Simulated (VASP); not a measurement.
## Cu5Ru2Au: single point with PBE

The system is Cu5Ru2Au.

```
CELL_PARAMETERS angstrom
-3.77521 3.74408 -3.72612
3.81593 3.81657 3.75790
3.75529 -3.77585 -3.73798
ATOMIC_POSITIONS crystal
Cu 0.25325 0.99617 0.74129
Cu 0.49539 0.99944 0.50877
Cu 0.25106 0.24844 0.50340
Cu 0.49787 0.75365 0.74771
Cu 0.00086 0.49894 0.48825
Cu 0.76378 0.00663 0.24237
Cu 0.24273 0.50004 0.26100
Cu 0.99514 0.75123 0.25608
Cu 0.74499 0.24475 0.00431
Cu 0.51527 0.49267 0.99501
Ru 0.74459 0.50794 0.73939
Ru 0.48560 0.25789 0.25313
Ru 0.74216 0.73526 0.50044
Ru 0.01134 0.99556 0.99950
Au 0.99219 0.24269 0.74077
Au 0.27287 0.75102 0.01482
```

* Program: VASP 6.6.1
* Task: single point
* Functional: PBE
* Potentials or basis: VASP PAW PBE potentials, release 64 (Cu, Ru_pv, Au)
* Cutoff: 600 eV
* k mesh: 3 × 3 × 3
* Occupations: gaussian, width 0.1 eV
* Spin: no spin polarisation

| Item | Value |
| --- | --- |
| Pressure | 0.4 GPa |
| Largest force | 0.044 eV/Å |
| Band gap on the k mesh | zero (bands 94 and 95 overlap by 0.63 eV) |

Forces on the atoms (eV/Å):
```
Cu   0.019 -0.027  0.011
Cu  -0.026  0.023  0.016
Cu   0.012  0.008 -0.007
Cu   0.012 -0.025 -0.013
Cu   0.018 -0.018 -0.007
Cu   0.001 -0.015  0.003
Cu  -0.011  0.024  0.032
Cu  -0.010 -0.002 -0.002
Cu  -0.001  0.015 -0.019
Cu   0.020 -0.001  0.015
Ru  -0.019  0.008 -0.028
Ru   0.034  0.004 -0.007
Ru  -0.003  0.004 -0.007
Ru  -0.040  0.015 -0.013
Au   0.022 -0.002  0.009
Au  -0.028 -0.011  0.018
```

Levels at points of the mesh, in eV from the Fermi level:
```tsv
k point	band 90	band 91	band 92	band 93	band 94	band 95	band 96	band 97	band 98	band 99
(0.00, 0.00, 0.00)	-0.71	-0.45	-0.29	-0.04	0.49	0.77	0.78	0.98	1.01	1.12
```

Wall time 16 min on 1 thread of Oxide Virtual Turin-like Processor, on a shared host, peak memory 0.55 GiB.

Caveat: the k points lie up to 0.39 Å⁻¹ apart, too coarse for converged energies and pressures of a metal; spin-orbit coupling is left out, which moves the levels of the heavy elements.
